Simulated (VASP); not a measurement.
# Cu16C (a cell with a defect) in VASP: single point with PBE

Aim: the single point of Cu16C (a cell with a defect) with PBE.

Program: VASP 6.6.1. These are calculated values, not measurements. Logs are shortened: lines on timing, memory, paths and dates and some standing lists are left out, and cuts for length are marked.

### Step 1. The cell of the first run

The cell holds a defect, 17 atoms: a = 6.288 Å, b = 6.288 Å, c = 6.288 Å, α = 109.47°, β = 109.47°, γ = 109.47°.

### Step 2. Single point, PBE

File INCAR:

```
SYSTEM = Cu16C
ALGO = Normal ; EDIFF = 1E-6
ENCUT = 520 ; GGA = PE
ISIF = 2 ; ISMEAR = 1
LASPH = .True. ; LCHARG = .False.
LREAL = Auto ; LWAVE = .False.
NBANDS = 104 ; NELM = 80
PREC = Accurate ; SIGMA = 0.1
```

File KPOINTS:

```
k-points
0
Gamma
  4 4 4
  0 0 0
```

File POSCAR:

```
Cu16C
1.0
   -3.6303500600      3.6303500600      3.6303500600
    3.6303500600     -3.6303500600      3.6303500600
    3.6303500600      3.6303500600     -3.6303500600
Cu C
16 1
Direct
   -0.0134868537     -0.0253114709     -0.0237975673
    0.0115291912      0.2557410400      0.7573036910
   -0.0135057224      0.5109825414      0.5125007146
    0.0114971006      0.7551237359      0.2567507223
    0.2603682797      0.0055270152      0.7556329155
    0.2390916814      0.2460805391      0.4938609143
    0.2396771622      0.4922839314      0.2482501646
    0.2601524603      0.7538460354      0.0071024831
    0.4940420263     -0.0035324417      0.4983327971
    0.4892124645      0.2435492405      0.2453828103
    0.4940712246      0.4965876486     -0.0014077155
    0.4892380819      0.7444655351      0.7462946975
    0.7511688831      0.0110876360      0.2407417978
    0.7514203740      0.2394488095      0.0126034678
    0.7634247260      0.4713522034      0.7930145723
    0.7644674630      0.7921376596      0.4733274950
    0.6103535371      0.5550321503      0.5558976315
```

Potentials or basis: VASP PAW PBE potentials, release 64 (Cu, C).

Started as:

```console
cat potpaw_PBE.64/Cu/POTCAR potpaw_PBE.64/C/POTCAR > POTCAR
mpirun -np 1 vasp_std > vasp.out
```

OUTCAR:

```text
SYSTEM = Cu16C
   EDIFF = 1E-6
   ENCUT = 520
   GGA = PE
   ISIF = 2
   ISMEAR = 1
   LASPH = .True.
   LREAL = Auto
   NELM = 80
   PREC = Accurate

 ion  position               nearest neighbor table
   1  0.987  0.975  0.976-   5 2.54   8 2.54  12 2.56  14 2.57  13 2.57   2 2.57   4 2.57  10 2.58
                            16 2.61  15 2.62   7 2.66   6 2.66
   2  0.012  0.256  0.757-  16 2.40  15 2.40  11 2.48   7 2.52   6 2.52   8 2.56   5 2.56   1 2.57
                             3 2.57  14 2.65  13 2.65   9 2.66
   3  0.986  0.511  0.513-   5 2.55   8 2.55  10 2.56   4 2.57  13 2.57  14 2.57   2 2.57  12 2.58
                            16 2.62  15 2.62   7 2.66   6 2.66
   4  0.011  0.755  0.257-  16 2.40  15 2.40   9 2.48   6 2.52   7 2.52   8 2.56   5 2.56   3 2.57
                             1 2.57  14 2.65  13 2.65  11 2.66
   5  0.260  0.006  0.756-  10 2.52  12 2.52   9 2.52  11 2.52  14 2.52   1 2.54   3 2.55   4 2.56
                             2 2.56  16 2.57   6 2.58   8 2.58
   6  0.239  0.246  0.494-  17 2.29  13 2.51   4 2.52   2 2.52   7 2.53  12 2.56  10 2.56   5 2.58
                             9 2.59  11 2.59   3 2.66   1 2.66  15 2.72
   7  0.240  0.492  0.248-  17 2.28  14 2.51   2 2.52   4 2.52   6 2.53  12 2.56  10 2.56   8 2.58
                            11 2.59   9 2.59   3 2.66   1 2.66  16 2.72
   8  0.260  0.754  0.007-  10 2.52  12 2.52  11 2.52   9 2.52  13 2.52   1 2.54   3 2.55   2 2.56
                             4 2.56  15 2.57   7 2.58   5 2.58
   9  0.494  0.996  0.498-  15 2.46  16 2.46   4 2.48   5 2.52   8 2.52  12 2.57  10 2.57   7 2.59
                             6 2.59  14 2.64  13 2.64   2 2.66
  10  0.489  0.244  0.245-  17 1.92   8 2.52   5 2.52  13 2.54  14 2.54   3 2.56   7 2.56   6 2.56
                            11 2.57   9 2.57   1 2.58
  11  0.494  0.497  0.999-  15 2.46  16 2.46   2 2.48   5 2.52   8 2.52  10 2.57  12 2.57   7 2.59
                             6 2.59  14 2.64  13 2.64   4 2.66
  12  0.489  0.744  0.746-  17 1.92   8 2.52   5 2.52  13 2.54  14 2.54   1 2.56   7 2.56   6 2.56
                             9 2.57  11 2.57   3 2.58
  13  0.751  0.011  0.241-  16 2.32  14 2.34   6 2.51   8 2.52  10 2.54  12 2.54   1 2.57   3 2.57
                            11 2.64   9 2.64   4 2.65   2 2.65
  14  0.751  0.239  0.013-  15 2.32  13 2.34   7 2.51   5 2.52  12 2.54  10 2.54   1 2.57   3 2.57
                             9 2.64  11 2.64   2 2.65   4 2.65
  15  0.763  0.471  0.793-  17 1.82  14 2.32   2 2.40   4 2.40   9 2.46  11 2.46   8 2.57   1 2.62
                             3 2.62   6 2.72
  16  0.764  0.792  0.473-  17 1.82  13 2.32   2 2.40   4 2.40  11 2.46   9 2.46   5 2.57   1 2.61
                             3 2.62   7 2.72
  17  0.610  0.555  0.556-  16 1.82  15 1.82  10 1.92  12 1.92   7 2.28   6 2.29

  LATTYP: Found a body centered cubic cell.
 ALAT       =     7.2607001200

  Lattice vectors:

 A1 = (  -3.6303500600,   3.6303500600,   3.6303500600)
 A2 = (   3.6303500600,  -3.6303500600,   3.6303500600)
 A3 = (   3.6303500600,   3.6303500600,  -3.6303500600)

Analysis of symmetry for initial positions (statically):
=====================================================================
 Subroutine PRICEL returns:
 Original cell was already a primitive cell.

 Routine SETGRP: Setting up the symmetry group for a
 body centered cubic supercell.

 Subroutine GETGRP returns: Found  1 space group operations
 (whereof  1 operations were pure point group operations)
 out of a pool of 48 trial point group operations.

The static configuration has the point symmetry C_1 .

Analysis of symmetry for dynamics (positions and initial velocities):
=====================================================================
 Subroutine PRICEL returns:
 Original cell was already a primitive cell.

 Routine SETGRP: Setting up the symmetry group for a
 body centered cubic supercell.

 Subroutine GETGRP returns: Found  1 space group operations
 (whereof  1 operations were pure point group operations)
 out of a pool of 48 trial point group operations.

The dynamic configuration has the point symmetry C_1 .

 Subroutine INISYM returns: Found  1 space group operations
 (whereof  1 operations are pure point group operations),
 and found     1 'primitive' translations

----------------------------------------------------------------------------------------

                                     Primitive cell

  volume of cell :     191.3839

  direct lattice vectors                    reciprocal lattice vectors
    -3.630350060  3.630350060  3.630350060     0.000000000  0.137727765  0.137727765
     3.630350060 -3.630350060  3.630350060     0.137727765  0.000000000  0.137727765
     3.630350060  3.630350060 -3.630350060     0.137727765  0.137727765  0.000000000

  length of vectors
[... 54 lines left out ...]
     0.034431941  0.034431941  0.000000000     0.000000000  0.000000000  0.250000000

  Length of vectors
     0.048694118  0.048694118  0.048694118

  Shift w.r.t. Gamma in fractional coordinates (k-lattice)
     0.000000000  0.000000000  0.000000000

 Subroutine IBZKPT returns following result:
 ===========================================

 Found     36 irreducible k-points:

 Following reciprocal coordinates:
            Coordinates               Weight
  0.000000  0.000000  0.000000      1.000000
  0.250000  0.000000  0.000000      2.000000
  0.000000  0.250000  0.000000      2.000000
  0.000000  0.000000  0.250000      2.000000
  0.250000  0.000000 -0.250000      2.000000
  0.250000 -0.250000  0.000000      2.000000
[... 16 lines left out ...]
  0.000000  0.500000 -0.250000      2.000000
 -0.250000  0.500000 -0.250000      2.000000
 [... further k-points ...]
   k-points           NKPTS =     36   k-points in BZ     NKDIM =     36   number of bands    NBANDS=    104
   number of dos      NEDOS =    301   number of ions     NIONS =     17
   total plane-waves  NPLWV = 110592
   dimension x,y,z NGX =    48 NGY =   48 NGZ =   48
   dimension x,y,z NGXF=    96 NGYF=   96 NGZF=   96
   ions per type =              16   1
   NGX,Y,Z   is equivalent  to a cutoff of  12.69, 12.69, 12.69 a.u.
   NGXF,Y,Z  is equivalent  to a cutoff of  25.38, 25.38, 25.38 a.u.
 SYSTEM =  Cu16C
   PREC   = accura    normal or accurate (medium, high low for compatibility)
   ISTART =      0    job   : 0-new  1-cont  2-samecut
   ICHARG =      2    charge: 1-file 2-atom 10-const
   ISPIN  =      1    spin polarized calculation?
   LNONCOLLINEAR =      F non collinear calculations
   LSORBIT =      F    spin-orbit coupling
   LASPH  =      T    aspherical Exc in radial PAW
   ENCUT  =  520.0 eV  38.22 Ry    6.18 a.u.  11.69 11.69 11.69*2*pi/ulx,y,z
   NELM   =     80;   NELMIN=  2; NELMDL= -5     # of ELM steps
   EDIFF  = 0.1E-05   stopping-criterion for ELM
   LREAL  =      T    real-space projection
   EDIFFG = 0.1E-04   stopping-criterion for IOM
   NSW    =      0    number of steps for IOM
   IBRION =     -1    ionic relax: 0-MD 1-quasi-New 2-CG
   NFREE  =      0    steps in history (QN), initial steepest desc. (CG)
   ISIF   =      2    stress and relaxation
   ISYM   =      2    0-nonsym 1-usesym 2-fastsym
   POTIM  = 0.5000    time-step for ionic-motion
   TEBEG  =    0.0;   TEEND  =   0.0 temperature during run
   PSTRESS=    0.0 pullay stress
   NELECT =     180.0000    total number of electrons
   NUPDOWN=      -1.0000    fix difference up-down
   EMIN   =  10.00;   EMAX   =-10.00  energy-range for DOS
   EFERMI =   0.00;   METHOD = LEGACY
   ISMEAR =     1;   SIGMA  =   0.10  broadening in eV -4-tet -1-fermi 0-gaus
   EFERMI_NEDOS =   21; number of points for ismear=-14 and -15
   IALGO  =     38    algorithm
   IMIX   =      4    mixing-type and parameters
     AMIX     =   0.40;   BMIX     =  1.00
     AMIX_MAG =   1.60;   BMIX_MAG =  1.00
  volume/ion in A,a.u.               =      11.26        75.97
  Fermi-wavevector in a.u.,A,eV,Ry     =   1.603973  3.031070 35.004126  2.572731
  Thomas-Fermi vector in A             =   2.700552
   LORBIT       =      0    0 simple, 1 ext, 2 COOP (PROOUT), +10 PAW based schemes
   GGA     = PE    functional components
   LHFCALC =     F    Hartree Fock is set to
   AEXX    =    0.0000 exact exchange contribution
   IVDW    =     0    specifies the selected vdW correction
   LEPSILON=     F    determine dielectric tensor
   LRPA    =     F    only Hartree local field effects (RPA)
 non-spin polarized calculation
 Methfessel and Paxton  Order N= 1 SIGMA  =   0.10
  energy-cutoff  :      520.00
  volume of cell :      191.38
 maximum number of plane-waves:      5233
 NGX is ok and might be reduce to    48

 number of electron     180.0000010 magnetization

 Free energy of the ion-electron system (eV)
  ---------------------------------------------------
  ext. energy  EPLUGINS =         0.00000000
  ---------------------------------------------------
  free energy    TOTEN  =       -65.26361840 eV

  energy without entropy =      -65.25989019  energy(sigma->0) =      -65.26237566

 E-fermi :   7.9954     XC(G=0): -12.8427

 val. band max:        7.9636747762   @ k =  -0.0000   0.2500   0.5000
 cond. band min:       7.9955066290   @ k =   0.0000   0.2500   0.0000
 fundamental gap:      0.0318318528
 Fermi energy:         7.9954474018

 k-point     1 :       0.0000    0.0000    0.0000
  band No.  band energies     occupation
      1      -4.7344      2.00000
      2      -0.6824      2.00000
      3       1.3616      2.00000
      4       1.4281      2.00000
      5       1.4356      2.00000
      6       2.8235      2.00000
[... 2509 lines left out ...]
    101      12.4539      0.00000
    102      13.8328      0.00000

 [... further k-points ...]

 [bands above 102 left out]

------------------------ aborting loop because EDIFF is reached ----------------------------------------

  FORCE on cell =-STRESS in cart. coord.  units (eV):
  Direction    XX          YY          ZZ          XY          YZ          ZX
  --------------------------------------------------------------------------------------
  -------------------------------------------------------------------------------------
  Total        9.2371144     10.2630172     10.3285266      0.0080760     -5.0764971      0.0089643
  in kB       77.3288233     85.9172040     86.4656185      0.0676081    -42.4980714      0.0750452
  external PRESSURE =      83.2372153 kB  Pullay stress =       0.0000000 kB

 VOLUME and BASIS-vectors are now :
 -----------------------------------------------------------------------------
  energy-cutoff  :      520.00
  volume of cell :      191.38
      direct lattice vectors                 reciprocal lattice vectors
    -3.630350060  3.630350060  3.630350060     0.000000000  0.137727765  0.137727765
     3.630350060 -3.630350060  3.630350060     0.137727765  0.000000000  0.137727765
     3.630350060  3.630350060 -3.630350060     0.137727765  0.137727765  0.000000000

 POSITION                                       TOTAL-FORCE (eV/Angst)
 -----------------------------------------------------------------------------------
      3.50103      3.58688      3.57589         0.033170     -0.006587     -0.011091
      3.63585      1.86270     -1.77899        -0.007140      0.053716      0.055361
      0.13428      3.58683      3.57581        -0.028581     -0.008227     -0.011931
      3.63172     -1.76753      1.85101         0.001836      0.053314      0.056019
      1.81805      3.66837     -1.77792        -0.000574     -0.021451      0.015812
      1.81826      1.76752     -0.03154        -0.000929      0.093017      0.128273
[... 9 lines left out ...]
      1.81880      1.61789      3.93268        -0.000096      0.277758      0.060900
      1.81727      2.21894      2.21266        -0.001123     -0.842337     -0.876992
 -----------------------------------------------------------------------------------
    total drift:                               -0.001451     -0.001457      0.003189

  FREE ENERGIE OF THE ION-ELECTRON SYSTEM (eV)
  ---------------------------------------------------
  free  energy   TOTEN  =       -65.2636184002 eV

  energy  without entropy=      -65.2598901940  energy(sigma->0) =      -65.26237566
```

Run time: 36 min. Hardware: 1 thread of Intel Xeon 8481C, shared host; peak memory 0.61 GiB.

Results:

* Free energy: -65.2636 eV
* Pressure: 8.3 GPa
* Largest force: 1.216 eV/Å
* Band gap on the k mesh: zero (bands 90 and 91 overlap by 1.06 eV)

Forces in eV/Å, atoms in the order of the input:
```
Cu   0.033 -0.007 -0.011
Cu  -0.007  0.054  0.055
Cu  -0.029 -0.008 -0.012
Cu   0.002  0.053  0.056
Cu  -0.001 -0.021  0.016
Cu  -0.001  0.093  0.128
Cu  -0.001  0.127  0.089
Cu  -0.001  0.014 -0.019
Cu  -0.001  0.093  0.099
Cu  -0.308 -0.045 -0.052
Cu  -0.004  0.092  0.100
Cu   0.313 -0.045 -0.052
Cu   0.001  0.127  0.010
Cu   0.002  0.016  0.119
Cu   0.001  0.022  0.288
Cu   0.000  0.278  0.061
C   -0.001 -0.842 -0.877
```

Levels at points of the mesh, in eV from the Fermi level:
```
           k point  band 87  band 88  band 89  band 90  band 91  band 92  band 93  band 94
(0.00, 0.00, 0.00)    -0.69    -0.68    -0.56    -0.56    -0.53    -0.53    -0.51     0.44
(0.50, 0.00, 0.00)    -1.28    -0.75    -0.43     0.01     0.46     0.48     1.29     1.70
(0.00, 0.50, 0.00)    -0.97    -0.69    -0.55    -0.08     0.61     0.66     1.17     1.37
(0.00, 0.00, 0.50)    -0.96    -0.69    -0.55    -0.08     0.61     0.67     1.17     1.36
(0.50, 0.00, 0.50)    -0.97    -0.69    -0.55    -0.08     0.61     0.66     1.17     1.37
(0.50, 0.50, 0.00)    -0.96    -0.69    -0.55    -0.08     0.61     0.67     1.17     1.36
(0.00, 0.50, 0.50)    -1.02    -0.61    -0.47    -0.06     0.69     0.78     0.87     1.09
(0.50, 0.50, 0.50)    -1.61    -1.38    -1.35    -0.92     0.25     0.94     0.94     3.41
```

The gap in the log of VASP goes by the Fermi energy; the results here count the filled bands.